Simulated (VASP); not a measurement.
# Sn3F2 (P-62m) in VASP: single point with PBE

Aim: the single point of Sn3F2 with PBE.

Program: VASP 6.6.1. These are calculated values, not measurements. Logs are shortened: lines on timing, memory, paths and dates and some standing lists are left out, and cuts for length are marked.

**1. The cell of the first run**

The structure is hexagonal, space group P-62m (No. 189). The conventional cell has a = 5.954 Å, b = 5.954 Å, c = 4.704 Å, α = 90.00°, β = 90.00°, γ = 120.00°. Within 3.0 Å of Sn (site symmetry m2m) lie 1 F at 2.24 Å. F (site symmetry -62m) has 2 F at 2.35 Å within 3.1 Å. F (site symmetry -62m) has 3 Sn at 2.24 Å and 2 F at 2.35 Å within 3.0 Å.

The cell was generated, and may not be a known phase.

**2. Single point, PBE**

Input file INCAR:

```
  PREC = Accurate
  ENCUT = 600
  EDIFF = 1E-6
  ISMEAR = 0
  SIGMA = 0.2
  LREAL = F
  LASPH = T
  NELM = 120
  ALGO = Normal
  ISIF = 2
  LWAVE = F
  LCHARG = T
  GGA = PE
  LELF = T
  LVHAR = T
  NBANDS = 36
  GGA_COMPAT = F
```

Input file KPOINTS:

```
Automatic mesh
0
Gamma
  4 4 3
```

Input file POSCAR:

```
Sn3F2
1.0
    5.9541837033     -0.0000000037      0.0000000000
   -2.9770918484      5.1564743477      0.0000000000
    0.0000000000      0.0000000000      4.7037232475
Sn F
3 2
Direct
    0.6236318473      0.0000000000      0.0000000000
    0.0000000000      0.6236318473      0.0000000000
    0.3763681527      0.3763681527      0.0000000000
    0.0000000000      0.0000000000      0.5000000000
    0.0000000000      0.0000000000      0.0000000000
```

Potentials or basis: VASP PAW PBE potentials, release 64 (Sn_d, F).

Command:

```sh
$ cat potpaw_PBE.64/Sn_d/POTCAR potpaw_PBE.64/F/POTCAR > POTCAR
$ mpirun -np 1 vasp_std > vasp.out
```

OUTCAR:

```text
PREC = Accurate
   ENCUT = 600
   EDIFF = 1E-6
   ISMEAR = 0
   LREAL = F
   LASPH = T
   NELM = 120
   ISIF = 2
   GGA = PE

 ion  position               nearest neighbor table
   1  0.624  0.000  0.000-   5 2.24   3 3.24   3 3.24   2 3.24   2 3.24
   2  0.000  0.624  0.000-   5 2.24   3 3.24   1 3.24   3 3.24   1 3.24
   3  0.376  0.376  0.000-   5 2.24   1 3.24   2 3.24   1 3.24   2 3.24
   4  0.000  0.000  0.500-
   5  0.000  0.000  0.000-   2 2.24   1 2.24   3 2.24

  LATTYP: Found a hexagonal cell.
 ALAT       =     5.9541837033
 C/A-ratio  =     0.7899862486

  Lattice vectors:

 A1 = (   5.9541837033,  -0.0000000037,   0.0000000000)
 A2 = (  -2.9770918484,   5.1564743477,   0.0000000000)
 A3 = (   0.0000000000,   0.0000000000,   4.7037232475)

Analysis of symmetry for initial positions (statically):
=====================================================================
 Subroutine PRICEL returns:
 Original cell was already a primitive cell.

 Routine SETGRP: Setting up the symmetry group for a
 hexagonal supercell.

 Subroutine GETGRP returns: Found 12 space group operations
 (whereof 12 operations were pure point group operations)
 out of a pool of 24 trial point group operations.

The static configuration has the point symmetry D_3h.

Analysis of symmetry for dynamics (positions and initial velocities):
=====================================================================
 Subroutine PRICEL returns:
 Original cell was already a primitive cell.

 Routine SETGRP: Setting up the symmetry group for a
 hexagonal supercell.

 Subroutine GETGRP returns: Found 12 space group operations
 (whereof 12 operations were pure point group operations)
 out of a pool of 24 trial point group operations.

The dynamic configuration has the point symmetry D_3h.

 Subroutine INISYM returns: Found 12 space group operations
 (whereof 12 operations are pure point group operations),
 and found     1 'primitive' translations

----------------------------------------------------------------------------------------

                                     Primitive cell

  volume of cell :     144.4165

  direct lattice vectors                    reciprocal lattice vectors
     5.954183703 -0.000000004  0.000000000     0.167949135  0.096965478  0.000000000
    -2.977091848  5.156474348  0.000000000     0.000000000  0.193930956  0.000000000
     0.000000000  0.000000000  4.703723248     0.000000000  0.000000000  0.212597542

  length of vectors
     5.954183703  5.954183703  4.703723248     0.193930956  0.193930956  0.212597542

  position of ions in fractional coordinates (direct lattice)
     0.623631847  0.000000000  0.000000000
     1.000000000  0.623631847  0.000000000
     0.376368153  0.376368153  0.000000000
     0.000000000  0.000000000  0.500000000
     0.000000000  0.000000000  0.000000000

  ion indices of the primitive-cell ions
   primitive index   ion index
                 1           1
                 2           2
                 3           3
                 4           4
                 5           5

----------------------------------------------------------------------------------------

 KPOINTS: Automatic mesh

Automatic generation of k-mesh.
 Grid dimensions read from file:
 generate k-points for:    4    4    3

 Generating k-lattice:

  Cartesian coordinates                     Fractional coordinates (reciprocal lattice)
     0.041987284  0.024241369  0.000000000     0.250000000 -0.000000000  0.000000000
     0.000000000  0.048482739  0.000000000     0.000000000  0.250000000  0.000000000
     0.000000000  0.000000000  0.070865847     0.000000000  0.000000000  0.333333333

  Length of vectors
     0.048482739  0.048482739  0.070865847

  Shift w.r.t. Gamma in fractional coordinates (k-lattice)
     0.000000000  0.000000000  0.000000000

 Subroutine IBZKPT returns following result:
 ===========================================

 Found      8 irreducible k-points:

 Following reciprocal coordinates:
            Coordinates               Weight
  0.000000  0.000000  0.000000      1.000000
  0.250000  0.000000  0.000000      6.000000
  0.500000  0.000000  0.000000      3.000000
  0.250000  0.250000  0.000000      6.000000
  0.000000  0.000000  0.333333      2.000000
  0.250000  0.000000  0.333333     12.000000
  0.500000  0.000000  0.333333      6.000000
  0.250000  0.250000  0.333333     12.000000
   k-points           NKPTS =      8   k-points in BZ     NKDIM =      8   number of bands    NBANDS=     36
   number of dos      NEDOS =    301   number of ions     NIONS =      5
   total plane-waves  NPLWV =  92160
   dimension x,y,z NGX =    48 NGY =   48 NGZ =   40
   dimension x,y,z NGXF=    96 NGYF=   96 NGZF=   80
   ions per type =               3   2
   NGX,Y,Z   is equivalent  to a cutoff of  13.40, 13.40, 14.14 a.u.
   NGXF,Y,Z  is equivalent  to a cutoff of  26.80, 26.80, 28.27 a.u.
 SYSTEM =  unknown system
   PREC   = accura    normal or accurate (medium, high low for compatibility)
   ISTART =      0    job   : 0-new  1-cont  2-samecut
   ICHARG =      2    charge: 1-file 2-atom 10-const
   ISPIN  =      1    spin polarized calculation?
   LNONCOLLINEAR =      F non collinear calculations
   LSORBIT =      F    spin-orbit coupling
   LASPH  =      T    aspherical Exc in radial PAW
   ENCUT  =  600.0 eV  44.10 Ry    6.64 a.u.  11.89 11.89  9.39*2*pi/ulx,y,z
   NELM   =    120;   NELMIN=  2; NELMDL= -5     # of ELM steps
   EDIFF  = 0.1E-05   stopping-criterion for ELM
   LREAL  =      F    real-space projection
   EDIFFG = 0.1E-04   stopping-criterion for IOM
   NSW    =      0    number of steps for IOM
   IBRION =     -1    ionic relax: 0-MD 1-quasi-New 2-CG
   NFREE  =      0    steps in history (QN), initial steepest desc. (CG)
   ISIF   =      2    stress and relaxation
   ISYM   =      2    0-nonsym 1-usesym 2-fastsym
   POTIM  = 0.5000    time-step for ionic-motion
   TEBEG  =    0.0;   TEEND  =   0.0 temperature during run
   PSTRESS=    0.0 pullay stress
   NELECT =      56.0000    total number of electrons
   NUPDOWN=      -1.0000    fix difference up-down
   EMIN   =  10.00;   EMAX   =-10.00  energy-range for DOS
   EFERMI =   0.00;   METHOD = LEGACY
   ISMEAR =     0;   SIGMA  =   0.20  broadening in eV -4-tet -1-fermi 0-gaus
   EFERMI_NEDOS =   21; number of points for ismear=-14 and -15
   IALGO  =     38    algorithm
   IMIX   =      4    mixing-type and parameters
     AMIX     =   0.40;   BMIX     =  1.00
     AMIX_MAG =   1.60;   BMIX_MAG =  1.00
  volume/ion in A,a.u.               =      28.88       194.91
  Fermi-wavevector in a.u.,A,eV,Ry     =   1.193801  2.255957 19.390486  1.425161
  Thomas-Fermi vector in A             =   2.329806
   LORBIT       =      0    0 simple, 1 ext, 2 COOP (PROOUT), +10 PAW based schemes
   GGA     = PE    functional components
   LHFCALC =     F    Hartree Fock is set to
   AEXX    =    0.0000 exact exchange contribution
   IVDW    =     0    specifies the selected vdW correction
   LEPSILON=     F    determine dielectric tensor
   LRPA    =     F    only Hartree local field effects (RPA)
 non-spin polarized calculation
 Gauss-broadening in eV      SIGMA  =   0.20
  energy-cutoff  :      600.00
  volume of cell :      144.42
 maximum number of plane-waves:      4832
 NGX is ok and might be reduce to    48

 number of electron      56.0000036 magnetization

 Free energy of the ion-electron system (eV)
  ---------------------------------------------------
  ext. energy  EPLUGINS =         0.00000000
  ---------------------------------------------------
  free energy    TOTEN  =       -17.55650468 eV

  energy without entropy =      -17.48569524  energy(sigma->0) =      -17.52109996

 E-fermi :   3.3112     XC(G=0):  -8.3417

 val. band max:        3.2707755197   @ k =   0.2500   0.0000   0.0000
 cond. band min:       3.3451073306   @ k =   0.2500   0.2500   0.3333
 fundamental gap:      0.0743318109
 Fermi energy:         3.3112043110

 k-point     1 :       0.0000    0.0000    0.0000
  band No.  band energies     occupation
      1     -21.2686      2.00000
      2     -18.5384      2.00000
      3     -18.5123      2.00000
      4     -18.5123      2.00000
      5     -18.4989      2.00000
      6     -18.4989      2.00000
[... 28 lines left out ...]
     35      10.3510      0.00000
     36      10.3511      0.00000

 k-point     2 :       0.2500    0.0000    0.0000
  band No.  band energies     occupation
      1     -21.2641      2.00000
      2     -18.5544      2.00000
      3     -18.5202      2.00000
      4     -18.5052      2.00000
      5     -18.5001      2.00000
      6     -18.4926      2.00000
[... 28 lines left out ...]
     35       8.8251      0.00000
     36       9.7309      0.00000

 k-point     3 :       0.5000    0.0000    0.0000
  band No.  band energies     occupation
      1     -21.2597      2.00000
      2     -18.5439      2.00000
      3     -18.5367      2.00000
      4     -18.5092      2.00000
      5     -18.5052      2.00000
      6     -18.5017      2.00000
[... 28 lines left out ...]
     35       8.3030      0.00000
     36       8.8662      0.00000

 k-point     4 :       0.2500    0.2500    0.0000
  band No.  band energies     occupation
      1     -21.2597      2.00000
      2     -18.5552      2.00000
      3     -18.5449      2.00000
      4     -18.5023      2.00000
      5     -18.5009      2.00000
      6     -18.4936      2.00000
[... 28 lines left out ...]
     35       9.0604      0.00000
     36       9.1860      0.00000

 k-point     5 :       0.0000    0.0000    0.3333
  band No.  band energies     occupation
      1     -21.2521      2.00000
      2     -18.5345      2.00000
      3     -18.5108      2.00000
      4     -18.5108      2.00000
      5     -18.4997      2.00000
      6     -18.4997      2.00000
[... 28 lines left out ...]
     35       9.8579      0.00000
     36       9.8579      0.00000

 k-point     6 :       0.2500    0.0000    0.3333
  band No.  band energies     occupation
      1     -21.2477      2.00000
      2     -18.5521      2.00000
      3     -18.5185      2.00000
      4     -18.5078      2.00000
      5     -18.5017      2.00000
      6     -18.4923      2.00000
[... 28 lines left out ...]
     35       9.0468      0.00000
     36       9.8436      0.00000

 k-point     7 :       0.5000    0.0000    0.3333
  band No.  band energies     occupation
      1     -21.2432      2.00000
      2     -18.5418      2.00000
      3     -18.5348      2.00000
      4     -18.5129      2.00000
      5     -18.5052      2.00000
      6     -18.5011      2.00000
[... 28 lines left out ...]
     35       8.8655      0.00000
     36      10.3665      0.00000

 k-point     8 :       0.2500    0.2500    0.3333
  band No.  band energies     occupation
      1     -21.2432      2.00000
      2     -18.5535      2.00000
      3     -18.5436      2.00000
      4     -18.5064      2.00000
      5     -18.5017      2.00000
      6     -18.4930      2.00000
[... 28 lines left out ...]
     35       9.5005      0.00000
     36       9.5195      0.00000

------------------------ aborting loop because EDIFF is reached ----------------------------------------

  FORCE on cell =-STRESS in cart. coord.  units (eV):
  Direction    XX          YY          ZZ          XY          YZ          ZX
  --------------------------------------------------------------------------------------
  -------------------------------------------------------------------------------------
  Total        0.2999372      0.2999372     -0.2010415      0.0000000      0.0000000      0.0000000
  in kB        3.3275462      3.3275462     -2.2303832      0.0000000      0.0000000      0.0000000
  external PRESSURE =       1.4749031 kB  Pullay stress =       0.0000000 kB

 VOLUME and BASIS-vectors are now :
 -----------------------------------------------------------------------------
  energy-cutoff  :      600.00
  volume of cell :      144.42
      direct lattice vectors                 reciprocal lattice vectors
     5.954183703 -0.000000004  0.000000000     0.167949135  0.096965478  0.000000000
    -2.977091848  5.156474348  0.000000000     0.000000000  0.193930956  0.000000000
     0.000000000  0.000000000  4.703723248     0.000000000  0.000000000  0.212597542

 POSITION                                       TOTAL-FORCE (eV/Angst)
 -----------------------------------------------------------------------------------
      3.71322     -0.00000      0.00000        -0.044472      0.000000      0.000000
     -1.85661      3.21574      0.00000         0.022236     -0.038514      0.000000
      1.12048      1.94073      0.00000         0.022236      0.038514     -0.000000
      0.00000      0.00000      2.35186         0.000000     -0.000000      0.000000
      0.00000      0.00000      0.00000        -0.000000     -0.000000      0.000000
 -----------------------------------------------------------------------------------
    total drift:                               -0.000002     -0.000003      0.000000

  FREE ENERGIE OF THE ION-ELECTRON SYSTEM (eV)
  ---------------------------------------------------
  free  energy   TOTEN  =       -17.5565046795 eV

  energy  without entropy=      -17.4856952353  energy(sigma->0) =      -17.52109996
```

It took 54 s on 1 thread of Intel Xeon 8481C, shared host; peak memory 0.3 GiB.

Results:

```yaml
Free_energy: -17.5565 eV
Pressure: 0.1 GPa
Largest_force: 0.044 eV/Å
Band_gap_on_the_k_mesh: zero (bands 28 and 29 overlap by 0.56 eV)
```

Forces on the atoms (eV/Å):
```
Sn  -0.044  0.000  0.000
Sn   0.022 -0.039  0.000
Sn   0.022  0.039  0.000
F    0.000  0.000  0.000
F    0.000  0.000  0.000
```

Stress tensor (GPa, compression positive):
```
 0.33  0.00  0.00
 0.00  0.33  0.00
 0.00  0.00 -0.22
```

Caveat: the k points lie up to 0.45 Å⁻¹ apart, too coarse for converged energies and pressures of a metal; spin-orbit coupling is left out, which moves the levels of the heavy elements.

The gap in the log of VASP goes by the Fermi energy; the results here count the filled bands.